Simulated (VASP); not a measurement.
Runs of VASP 6.6.1 on AlPt. The structure is that of space group Pm-3m (No. 221), or close to it. The cells are those of the table. 

| task | level | potentials or basis | cell | cutoff (eV) | gap on the mesh (eV) | pressure (GPa) | relaxed volume (Å³/atom) |
| --- | --- | --- | --- | --- | --- | --- | --- |
| single point | r2SCAN+D4 | VASP PAW PBE potentials, release 64 (Al, Pt) | a = 3.057 Å, 2 atoms | 550 | none | -0.1 | - |
| single point | PBEsol+D3(BJ) | VASP PAW PBE potentials, release 64 (Al, Pt) | a = 3.029 Å, 2 atoms | 500 | none | 0.0 | - |
| relaxation of cell and atoms | PBEsol+D3(BJ) | VASP PAW PBE potentials, release 64 (Al, Pt) | relaxed from a = 3.092 Å, 2 atoms | 500 | none | -0.1 | 13.90 |
| single point | LDA | VASP PAW LDA potentials, release 64 (Al, Pt) | a = 3.039 Å, 2 atoms | 500 | none | (a) | - |
| relaxation of cell and atoms | LDA | VASP PAW LDA potentials, release 64 (Al, Pt) | relaxed from a = 3.092 Å, 2 atoms | 500 | none | 0.0 | 14.07 |

Alike in all rows: no spin polarisation; k mesh 13 × 13 × 13; smearing methfessel-paxton 0.15 eV.

Problem. Estimate the missing entries.

Solution. (a) 0.7.

Caveats: spin-orbit coupling is left out, which moves the levels of the heavy elements; the PAW data sets were made with another functional, which shifts forces and pressure a little (at least some runs).

A k mesh can miss the band edges, and the runs leave out spin-orbit coupling on Pt.

A gap of «none» marks levels without a gap at the run's occupations.

Wall-clock times with 2 atoms in the input: PBEsol+D3(BJ) single point, 20 s; LDA single point, 22 s; PBEsol+D3(BJ) cell relaxation, 33 s; LDA cell relaxation, 34 s; r2SCAN+D4 single point, 99 s. They ran on one MPI rank of Intel Xeon (Emerald Rapids) or Intel Xeon 8481C. Launch command: `mpirun -np 1 vasp_std > vasp.out`. This isn't a like-for-like benchmark. The hosts were shared with other jobs, which can slow a run.
